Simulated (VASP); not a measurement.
## H2: vibrations by perturbation theory with PBE

The system is H2, in a box.

```
CELL_PARAMETERS angstrom
7.00000 0.00000 0.00000
0.00000 7.00000 0.00000
0.00000 0.00000 9.00000
ATOMIC_POSITIONS crystal
H 0.50000 0.50000 0.33333
H 0.50000 0.50000 0.66667
```

- Program: VASP 6.6.1
- Task: vibrations by perturbation theory
- Functional: PBE
- Potentials or basis: VASP PAW PBE potentials, release 64 (H)
- Cutoff: 500 eV
- k mesh: 1 × 1 × 2
- Occupations: fermi-dirac, width 0.1 eV
- Spin: collinear spin
- Starting moments: [1.0, 1.0] μB
- Dipole correction: no
- Further INCAR settings: ALGO = Normal; EDIFF = 1e-08; IBRION = 8; NSW = 1

| Item | Value |
| --- | --- |
| Net moment | 2.00 μB per cell |
| Site moments | H +0.38 μB |
| Valence electrons inside the program's atomic spheres | H 0.38 |
| Highest phonon frequency at Γ | 278 cm⁻¹ |
| Most unstable mode | 93i cm⁻¹ |

Phonon frequencies in cm⁻¹ (negative: imaginary):
| q point | frequencies |
| --- | --- |
| (0.000, 0.000, 0.000) | -93 -93 0 0 0 278 |

It took 8.8 min on 1 thread of Intel(R) Xeon(R) Processor (Emerald Rapids), on a shared host, peak memory 0.77 GiB.

Caveat: some modes are imaginary.
